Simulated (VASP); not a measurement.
# DyBe2F2 (P-6m2) in VASP: a series of runs

The runs below take DyBe2F2 through single point, with PBE.

All numbers are computed with VASP 6.6.1; they aren't measurements. Logs are shortened: lines on timing, memory, paths and dates and some standing lists are left out, and cuts for length are marked.

### 1 The cell of the first run

Symmetry: P-6m2, No. 187, hexagonal system. Conventional cell: a = 3.672 Å, b = 3.672 Å, c = 6.159 Å, α = 90.00°, β = 90.00°, γ = 120.00°. Within 2.8 Å of Dy (site symmetry -6m2) lie 3 Be at 2.12 Å and 2 F at 2.22 Å. Within 2.8 Å of Be (site symmetry -6m2) lie 3 Dy at 2.12 Å. Be (site symmetry -6m2) has 6 F at 2.29 Å within 3.0 Å. Within 2.3 Å of F (site symmetry 3m) lie 1 F at 1.72 Å and 1 Dy at 2.22 Å and 3 Be at 2.29 Å.

The cell was generated, and may not be a known phase.

### 2 Single point, PBE

Contents of INCAR:

```
SYSTEM = DyBe2F2
PREC = Accurate ; ENCUT = 600
EDIFF = 1E-6 ; ISMEAR = 0
SIGMA = 0.1 ; LREAL = .FALSE.
LASPH = .TRUE. ; NELM = 200
ALGO = Normal ; ISIF = 2
LWAVE = .FALSE. ; LCHARG = .FALSE.
GGA = PE ; NBANDS = 22
GGA_COMPAT = .FALSE. ; LMAXMIX = 6
```

Contents of KPOINTS:

```
regular mesh
0
G
  6 6 4
  0 0 0
```

Contents of POSCAR:

```
DyBe2F2
1.0
    3.6715246300      0.0000000000      0.0000000000
   -1.8357623100      3.1796336000      0.0000000000
    0.0000000000      0.0000000000      6.1585561200
Dy Be F
1 2 2
Direct
    0.0000000000      0.0000000000      0.0000000000
    0.6666666700      0.3333333300      0.0000000000
    0.3333333300      0.6666666700      0.5000000000
    0.0000000000      0.0000000000      0.6396430900
    0.0000000000      0.0000000000      0.3603569100
```

Potentials or basis: VASP PAW PBE potentials, release 64 (Dy_3, Be, F), 4f in core.

The run is started by

```bash
$ cat potpaw_PBE.64/Dy_3/POTCAR potpaw_PBE.64/Be/POTCAR potpaw_PBE.64/F/POTCAR > POTCAR
$ mpirun -np 1 vasp_std > vasp.out
```

OUTCAR:

```text
SYSTEM = DyBe2F2
   PREC = Accurate
   ENCUT = 600
   EDIFF = 1E-6
   ISMEAR = 0
   LREAL = .FALSE.
   LASPH = .TRUE.
   NELM = 200
   ISIF = 2
   GGA = PE

 ion  position               nearest neighbor table
   1  0.000  0.000  0.000-   2 2.12   2 2.12   2 2.12   5 2.22   4 2.22
   2  0.667  0.333  0.000-   1 2.12   1 2.12   1 2.12
   3  0.333  0.667  0.500-
   4  0.000  0.000  0.640-   5 1.72   1 2.22
   5  0.000  0.000  0.360-   4 1.72   1 2.22

  LATTYP: Found a hexagonal cell.
 ALAT       =     3.6715246300
 C/A-ratio  =     1.6773838502

  Lattice vectors:

 A1 = (   3.6715246300,   0.0000000000,   0.0000000000)
 A2 = (  -1.8357623100,   3.1796336000,   0.0000000000)
 A3 = (   0.0000000000,   0.0000000000,   6.1585561200)

Analysis of symmetry for initial positions (statically):
=====================================================================
 Subroutine PRICEL returns:
 Original cell was already a primitive cell.

 Routine SETGRP: Setting up the symmetry group for a
 hexagonal supercell.

 Subroutine GETGRP returns: Found 12 space group operations
 (whereof 12 operations were pure point group operations)
 out of a pool of 24 trial point group operations.

The static configuration has the point symmetry D_3h.

Analysis of symmetry for dynamics (positions and initial velocities):
=====================================================================
 Subroutine PRICEL returns:
 Original cell was already a primitive cell.

 Routine SETGRP: Setting up the symmetry group for a
 hexagonal supercell.

 Subroutine GETGRP returns: Found 12 space group operations
 (whereof 12 operations were pure point group operations)
 out of a pool of 24 trial point group operations.

The dynamic configuration has the point symmetry D_3h.

 Subroutine INISYM returns: Found 12 space group operations
 (whereof 12 operations are pure point group operations),
 and found     1 'primitive' translations

----------------------------------------------------------------------------------------

                                     Primitive cell

  volume of cell :      71.8956

  direct lattice vectors                    reciprocal lattice vectors
     3.671524630  0.000000000  0.000000000     0.272366415  0.157250822  0.000000000
    -1.835762310  3.179633600  0.000000000     0.000000000  0.314501646  0.000000000
     0.000000000  0.000000000  6.158556120     0.000000000  0.000000000  0.162375723

  length of vectors
     3.671524630  3.671524627  6.158556120     0.314501645  0.314501646  0.162375723

  position of ions in fractional coordinates (direct lattice)
     0.000000000  0.000000000  0.000000000
     0.666666670  0.333333330  0.000000000
     0.333333330  0.666666670  0.500000000
     0.000000000  0.000000000  0.639643090
     0.000000000  0.000000000  0.360356910

  ion indices of the primitive-cell ions
   primitive index   ion index
                 1           1
                 2           2
                 3           3
                 4           4
                 5           5

----------------------------------------------------------------------------------------

 KPOINTS: regular mesh

Automatic generation of k-mesh.
 Grid dimensions read from file:
 generate k-points for:    6    6    4

 Generating k-lattice:

  Cartesian coordinates                     Fractional coordinates (reciprocal lattice)
     0.045394402  0.026208470  0.000000000     0.166666667  0.000000000  0.000000000
     0.000000000  0.052416941  0.000000000     0.000000000  0.166666667  0.000000000
     0.000000000  0.000000000  0.040593931     0.000000000  0.000000000  0.250000000

  Length of vectors
     0.052416941  0.052416941  0.040593931

  Shift w.r.t. Gamma in fractional coordinates (k-lattice)
     0.000000000  0.000000000  0.000000000

 Subroutine IBZKPT returns following result:
 ===========================================

 Found     21 irreducible k-points:

 Following reciprocal coordinates:
            Coordinates               Weight
  0.000000  0.000000  0.000000      1.000000
  0.166667  0.000000  0.000000      6.000000
  0.333333  0.000000  0.000000      6.000000
  0.500000  0.000000  0.000000      3.000000
  0.166667  0.166667  0.000000      6.000000
  0.333333  0.166667  0.000000     12.000000
[... 13 lines left out ...]
  0.333333  0.166667  0.500000     12.000000
  0.333333  0.333333  0.500000      2.000000
   k-points           NKPTS =     21   k-points in BZ     NKDIM =     21   number of bands    NBANDS=     22
   number of dos      NEDOS =    301   number of ions     NIONS =      5
   total plane-waves  NPLWV =  45000
   dimension x,y,z NGX =    30 NGY =   30 NGZ =   50
   dimension x,y,z NGXF=    60 NGYF=   60 NGZF=  100
   ions per type =               1   2   2
   NGX,Y,Z   is equivalent  to a cutoff of  13.58, 13.58, 13.50 a.u.
   NGXF,Y,Z  is equivalent  to a cutoff of  27.17, 27.17, 26.99 a.u.
 SYSTEM =  DyBe2F2
   PREC   = accura    normal or accurate (medium, high low for compatibility)
   ISTART =      0    job   : 0-new  1-cont  2-samecut
   ICHARG =      2    charge: 1-file 2-atom 10-const
   ISPIN  =      1    spin polarized calculation?
   LNONCOLLINEAR =      F non collinear calculations
   LSORBIT =      F    spin-orbit coupling
   LASPH  =      T    aspherical Exc in radial PAW
   ENCUT  =  600.0 eV  44.10 Ry    6.64 a.u.   7.33  7.33 12.30*2*pi/ulx,y,z
   NELM   =    200;   NELMIN=  2; NELMDL= -5     # of ELM steps
   EDIFF  = 0.1E-05   stopping-criterion for ELM
   LREAL  =      F    real-space projection
   EDIFFG = 0.1E-04   stopping-criterion for IOM
   NSW    =      0    number of steps for IOM
   IBRION =     -1    ionic relax: 0-MD 1-quasi-New 2-CG
   NFREE  =      0    steps in history (QN), initial steepest desc. (CG)
   ISIF   =      2    stress and relaxation
   ISYM   =      2    0-nonsym 1-usesym 2-fastsym
   POTIM  = 0.5000    time-step for ionic-motion
   TEBEG  =    0.0;   TEEND  =   0.0 temperature during run
   PSTRESS=    0.0 pullay stress
   NELECT =      27.0000    total number of electrons
   NUPDOWN=      -1.0000    fix difference up-down
   EMIN   =  10.00;   EMAX   =-10.00  energy-range for DOS
   EFERMI =   0.00;   METHOD = LEGACY
   ISMEAR =     0;   SIGMA  =   0.10  broadening in eV -4-tet -1-fermi 0-gaus
   EFERMI_NEDOS =   21; number of points for ismear=-14 and -15
   IALGO  =     38    algorithm
   IMIX   =      4    mixing-type and parameters
     AMIX     =   0.40;   BMIX     =  1.00
     AMIX_MAG =   1.60;   BMIX_MAG =  1.00
  volume/ion in A,a.u.               =      14.38        97.04
  Fermi-wavevector in a.u.,A,eV,Ry     =   1.181123  2.232000 18.980842  1.395053
  Thomas-Fermi vector in A             =   2.317403
   LORBIT       =      0    0 simple, 1 ext, 2 COOP (PROOUT), +10 PAW based schemes
   GGA     = PE    functional components
   LHFCALC =     F    Hartree Fock is set to
   AEXX    =    0.0000 exact exchange contribution
   IVDW    =     0    specifies the selected vdW correction
   LEPSILON=     F    determine dielectric tensor
   LRPA    =     F    only Hartree local field effects (RPA)
 non-spin polarized calculation
 Gauss-broadening in eV      SIGMA  =   0.10
  energy-cutoff  :      600.00
  volume of cell :       71.90
 maximum number of plane-waves:      2448
 NGX is ok and might be reduce to    30
   NGX = 15   NGY = 15   NGZ = 25

 number of electron      26.9999987 magnetization

 Free energy of the ion-electron system (eV)
  ---------------------------------------------------
  ext. energy  EPLUGINS =         0.00000000
  ---------------------------------------------------
  free energy    TOTEN  =       -12.92116734 eV

  energy without entropy =      -12.89511583  energy(sigma->0) =      -12.90814158

 E-fermi :   3.0885     XC(G=0):  -9.5965

 val. band max:        3.0855401241   @ k =   0.1667   0.0000   0.2500
 cond. band min:       3.0935535404   @ k =   0.1667   0.0000   0.5000
 fundamental gap:      0.0080134163
 Fermi energy:         3.0885317019

 k-point     1 :       0.0000    0.0000    0.0000
  band No.  band energies     occupation
      1     -22.4101      2.00000
      2     -21.0753      2.00000
      3     -19.0215      2.00000
      4     -19.0215      2.00000
      5     -17.9171      2.00000
      6      -5.3051      2.00000
[... 14 lines left out ...]
     21       8.3945      0.00000
     22      10.4134      0.00000

 k-point     2 :       0.1667    0.0000    0.0000
  band No.  band energies     occupation
      1     -22.3952      2.00000
      2     -21.0586      2.00000
      3     -19.1369      2.00000
      4     -19.0586      2.00000
      5     -17.9058      2.00000
      6      -5.2786      2.00000
[... 14 lines left out ...]
     21       9.5023      0.00000
     22      10.5517      0.00000

 k-point     3 :       0.3333    0.0000    0.0000
  band No.  band energies     occupation
      1     -22.3650      2.00000
      2     -21.0251      2.00000
      3     -19.3595      2.00000
      4     -19.1315      2.00000
      5     -17.8830      2.00000
      6      -5.2278      2.00000
[... 14 lines left out ...]
     21       9.8792      0.00000
     22      10.1532      0.00000
[... 401 lines left out ...]
 k-point    20 :       0.3333    0.1667    0.5000
  band No.  band energies     occupation
      1     -22.6537      2.00000
      2     -20.1559      2.00000
      3     -19.4189      2.00000
      4     -19.2183      2.00000
      5     -18.5642      2.00000
      6      -4.6669      2.00000
[... 14 lines left out ...]
     21       8.2063      0.00000
     22      11.1317      0.00000

 k-point    21 :       0.3333    0.3333    0.5000
  band No.  band energies     occupation
      1     -22.6453      2.00000
      2     -20.1498      2.00000
      3     -19.3823      2.00000
      4     -19.3296      2.00000
      5     -18.5563      2.00000
      6      -4.4866      2.00000
[... 14 lines left out ...]
     21       8.4789      0.00000
     22      10.7810      0.00000

------------------------ aborting loop because EDIFF is reached ----------------------------------------

  FORCE on cell =-STRESS in cart. coord.  units (eV):
  Direction    XX          YY          ZZ          XY          YZ          ZX
  --------------------------------------------------------------------------------------
  -------------------------------------------------------------------------------------
  Total       10.8212269     10.8212269     15.3042577      0.0000000      0.0000000     -0.0000000
  in kB      241.1485516    241.1485515    341.0518634      0.0000004      0.0000000     -0.0000000
  external PRESSURE =     274.4496555 kB  Pullay stress =       0.0000000 kB

 VOLUME and BASIS-vectors are now :
 -----------------------------------------------------------------------------
  energy-cutoff  :      600.00
  volume of cell :       71.90
      direct lattice vectors                 reciprocal lattice vectors
     3.671524630  0.000000000  0.000000000     0.272366415  0.157250822  0.000000000
    -1.835762310  3.179633600  0.000000000     0.000000000  0.314501646  0.000000000
     0.000000000  0.000000000  6.158556120     0.000000000  0.000000000  0.162375723

 POSITION                                       TOTAL-FORCE (eV/Angst)
 -----------------------------------------------------------------------------------
      0.00000      0.00000      0.00000        -0.000000     -0.000000      0.000000
      1.83576      1.05988      0.00000         0.000000      0.000000      0.000000
     -0.00000      2.11976      3.07928         0.000000     -0.000000      0.000000
      0.00000      0.00000      3.93928        -0.000000      0.000000      8.505273
      0.00000      0.00000      2.21928        -0.000000      0.000000     -8.505273
 -----------------------------------------------------------------------------------
    total drift:                               -0.000000      0.000000      0.000000

  FREE ENERGIE OF THE ION-ELECTRON SYSTEM (eV)
  ---------------------------------------------------
  free  energy   TOTEN  =       -12.9211673365 eV

  energy  without entropy=      -12.8951158302  energy(sigma->0) =      -12.90814158
```

Run time: 24 s. Hardware: 1 thread of AMD EPYC 9R45 (Zen 5), shared host; peak memory 0.19 GiB.

Results:

```yaml
Free_energy: -12.9212 eV
Pressure: 27.4 GPa
Largest_force: 8.505 eV/Å
Band_gap_on_the_k_mesh: zero (an odd number of electrons rules out a gap without spin polarisation)
```

Forces in eV/Å, atoms in the order of the input:
```
Dy   0.000  0.000  0.000
Be   0.000  0.000  0.000
Be   0.000  0.000  0.000
F    0.000  0.000  8.505
F    0.000  0.000 -8.505
```

Caveat: the stress differs along the axes, from 24 to 34 GPa; spin-orbit coupling is left out, which moves the levels of the heavy elements; the 4f electrons are frozen in the core, so they carry no moment and show no levels; the run has no spin polarisation; forces of over 1 eV/Å act on the atoms, so gaps and moduli don't describe the material at rest. Spin polarisation is off, so any magnetic state and its effect on volume and gap are missing.

### 3 Single point, PBE

This run uses another cell than the first one, of 27.05 Å³/atom.

Contents of INCAR:

```
SYSTEM = DyBe2F2
PREC = Accurate
ENCUT = 600
EDIFF = 1E-6
ISMEAR = 0
SIGMA = 0.1
LREAL = .False.
LASPH = .True.
NELM = 200
ALGO = Normal
ISIF = 2
LWAVE = .False.
LCHARG = .False.
GGA = PE
NBANDS = 22
GGA_COMPAT = .False.
LMAXMIX = 6
```

Contents of KPOINTS:

```
Automatic mesh
0
Gamma
  6 6 4
  0 0 0
```

Contents of POSCAR:

```
DyBe2F2
1.0
    4.8491237647     -0.0000000038      0.0000000000
   -2.4245618791      4.1994643683      0.0000000000
    0.0000000000      0.0000000000      6.6407297399
Dy Be F
1 2 2
Direct
    0.0000000000      0.0000000000      0.0000000000
    0.6666666667      0.3333333333      0.0000000000
    0.3333333333      0.6666666667      0.5000000000
    0.0000000000      0.0000000000      0.6919896434
    0.0000000000      0.0000000000      0.3080103566
```

Potentials or basis: VASP PAW PBE potentials, release 64 (Dy_3, Be, F), 4f in core.

The run is started by

```bash
$ cat potpaw_PBE.64/Dy_3/POTCAR potpaw_PBE.64/Be/POTCAR potpaw_PBE.64/F/POTCAR > POTCAR
$ mpirun -np 1 vasp_std > vasp.out
```

Run time: 44 s. Hardware: 1 thread of AMD EPYC 9R45 (Zen 5), shared host; peak memory 0.28 GiB.

Results (log left out):

```yaml
Free_energy: -17.2915 eV
Pressure: 0.5 GPa
Largest_force: 0.256 eV/Å
Band_gap_on_the_k_mesh: zero (an odd number of electrons rules out a gap without spin polarisation)
```

Forces on the atoms (eV/Å):
```
Dy   0.000  0.000  0.000
Be   0.000  0.000  0.000
Be   0.000  0.000  0.000
F    0.000  0.000 -0.256
F    0.000  0.000  0.256
```

Stress tensor (GPa, compression positive):
```
0.04 0.00 0.00
0.00 0.04 0.00
0.00 0.00 1.33
```

Levels at points of the mesh, in eV from the Fermi level:
| k point | band 10 | band 11 | band 12 | band 13 | band 14 | band 15 | band 16 | band 17 | band 18 | band 19 |
| --- | --- | --- | --- | --- | --- | --- | --- | --- | --- | --- |
| (0.00, 0.00, 0.00) | -3.87 | -3.68 | -2.54 | -0.65 | 0.14 | 0.14 | 0.92 | 3.99 | 3.99 | 4.23 |
| (0.50, 0.00, 0.00) | -3.92 | -2.54 | -2.27 | -0.85 | 0.39 | 1.43 | 1.81 | 2.54 | 2.83 | 2.97 |
| (0.00, 0.00, 0.50) | -3.60 | -3.60 | -3.56 | -1.23 | 0.17 | 0.17 | 2.68 | 2.79 | 3.85 | 3.85 |
| (0.50, 0.00, 0.50) | -3.71 | -3.63 | -2.22 | -0.50 | -0.27 | 1.44 | 1.56 | 2.26 | 3.14 | 3.83 |

Caveat: spin-orbit coupling is left out, which moves the levels of the heavy elements; the 4f electrons are frozen in the core, so they carry no moment and show no levels; the run has no spin polarisation. Spin polarisation is off, so any magnetic state and its effect on volume and gap are missing.

The gap in the log of VASP goes by the Fermi energy; the results here count the filled bands.